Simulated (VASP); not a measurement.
Input of a VASP 6.6.1 run:

Contents of INCAR:

```
SYSTEM = KCdRu
ALGO = Normal ; EDIFF = 1E-7
EDIFFG = -0.04 ; ENCUT = 500
GGA = PE ; GGA_COMPAT = .False.
IBRION = 2 ; ISIF = 3
ISMEAR = 0 ; LASPH = .True.
LCHARG = .False. ; LREAL = .False.
LWAVE = .False. ; NELM = 120
NELMIN = 4 ; NSW = 90
PREC = Accurate ; SIGMA = 0.1
```

Contents of KPOINTS:

```
k-points
0
Gamma
  4 4 4
  0 0 0
```

Contents of POSCAR:

```
KCdRu
1.0
    3.8046844200      0.0000000000      0.0000000000
    0.0000000000      3.8046844200      0.0000000000
    0.0000000000      0.0000000000      5.8325508500
K Cd Ru
1 1 1
Direct
    0.5000000000      0.5000000000      0.5000000000
    0.5000000000      0.5000000000      0.0000000000
    0.0000000000      0.0000000000      0.0000000000
```

Potentials or basis: VASP PAW PBE potentials, release 64 (K_sv, Cd, Ru_pv).

Launch:

```console
$ cat potpaw_PBE.64/K_sv/POTCAR potpaw_PBE.64/Cd/POTCAR potpaw_PBE.64/Ru_pv/POTCAR > POTCAR
$ mpirun -np 1 vasp_std > vasp.out
```

What does it give for the space group after relaxing (to 0.1 Å)?

P4/mmm (No. 123).

What does it give for the relaxed volume?

30.13 Å³/atom.

Stress tensor (GPa, compression positive):
```
-0.04  0.00  0.00
 0.00 -0.04  0.00
 0.00  0.00  0.08
```

Caveat: the k points lie up to 0.42 Å⁻¹ apart in the final cell, too coarse for converged energies and pressures of a metal.

The PBE cell relaxation behind this (3 atoms in its input) took 3.7 min on one MPI rank of Intel Xeon 8481C. The host was shared, so the time is rough.
